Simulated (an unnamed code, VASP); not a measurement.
**One calculation of Sc3Ga2As, two programs**

File INCAR:

```
PREC = Accurate
ENCUT = 600
EDIFF = 1E-6
ISMEAR = 0
SIGMA = 0.1
LREAL = F
LASPH = T
NELM = 80
ALGO = Normal
ISIF = 3
LWAVE = F
LCHARG = F
GGA = PE
IBRION = 2
NSW = 90
EDIFFG = -0.04
```

File KPOINTS:

```
Automatic mesh
0
Gamma
  3 3 6
```

Contents of POSCAR:

```
Sc3Ga2As
1.0
    5.8287183000      0.0000000000      0.0000000000
   -2.9143591500      5.0478181200      0.0000000000
    0.0000000000      0.0000000000      3.4934618100
Sc Ga As
3 2 1
Direct
    0.5000000000      0.0000000000      0.5000000000
    0.5000000000      0.5000000000      0.5000000000
    0.0000000000      0.5000000000      0.5000000000
    0.3333333300      0.6666666700      0.0000000000
    0.6666666700      0.3333333300      0.0000000000
    0.0000000000      0.0000000000      0.0000000000
```

Input for the unnamed code:

```yaml
crystal:
  lattice:
    - [5.8287183, 0.0, 0.0]
    - [-2.91435915, 5.04781812, 0.0]
    - [0.0, 0.0, 3.49346181]
  atoms:
    - { symbol: Sc, position: [0.5, 0.0, 0.5] }
    - { symbol: Sc, position: [0.5, 0.5, 0.5] }
    - { symbol: Sc, position: [0.0, 0.5, 0.5] }
    - { symbol: Ga, position: [0.33333333, 0.66666667, 0.0] }
    - { symbol: Ga, position: [0.66666667, 0.33333333, 0.0] }
    - { symbol: As, position: [0.0, 0.0, 0.0] }
basis:
  ecutwfc: 420
kpoints:
  mp_grid: { grid: [3, 3, 6] }
hamiltonian:
  xc: pbe
scf:
  occupations: { method: gaussian, width: 0.1 }
  lower_state_search: "off"
output:
  forces: true
  stress: true
  eigenvalues: true
relax:
  adjacent_minimum: "off"
  f_tol: 0.04
  max_steps: 70
  cell: { stress_tol: 0.4 }
```

Change from the starting cell: species swapped into the ErCo3B2 type (P6/mmm, No. 191).

Alike in both runs: task relaxation of cell and atoms; functional PBE; k mesh 3 × 3 × 6; occupations gaussian, width 0.1 eV; no spin polarisation.

|  | VASP | unnamed code |
| --- | --- | --- |
| version | VASP 6.6.1 | unnamed code |
| potentials or method | VASP PAW PBE potentials, release 64 (Sc_sv, Ga_d, As), cutoff 600 eV | scalar-relativistic, plane waves, PAW |
| valence electrons in the cell | 64 | 74 |

|  | VASP | unnamed code | unnamed code less VASP |
| --- | --- | --- | --- |
| gap on the k mesh at the Fermi level, each at its own relaxed structure (eV) | none | none | - |
| relaxed volume (Å³/atom) | 23.54 | 23.55 | +0.013 |
| relaxed cell length with the largest relative difference (Å) | 4.237 | 4.193 | -0.0439 |

A gap of «none» marks a metal or a gap that the smearing closes. VASP's potentials hold 64 valence electrons a cell and the unnamed code's 74, so a difference there can come from the potentials and not from the codes.

The k mesh is coarse, so the values compare programs but aren't converged. Noted on VASP's run: the volume moved by over 15 %.

Run times:

|  | unnamed code | VASP |
| --- | --- | --- |
| wall time | 93 s | not given |
| run on | 1 thread | 1 core |
| processor | Intel Xeon at 2.7 GHz | virtual AMD Turin |
| launch command | `dft run input.yaml --threads 1 --pin off --max-ram 2560MiB --backend cpu --events-out ev --progress --plain --runs-dir out` | `mpirun -np 1 vasp_std > vasp.out` |

Each time is that of a single run on a host shared with other jobs, which can slow it. The unnamed code's time covers its whole relaxation, of 11 steps. The unnamed code was a development build. These times show the scale of the cost.
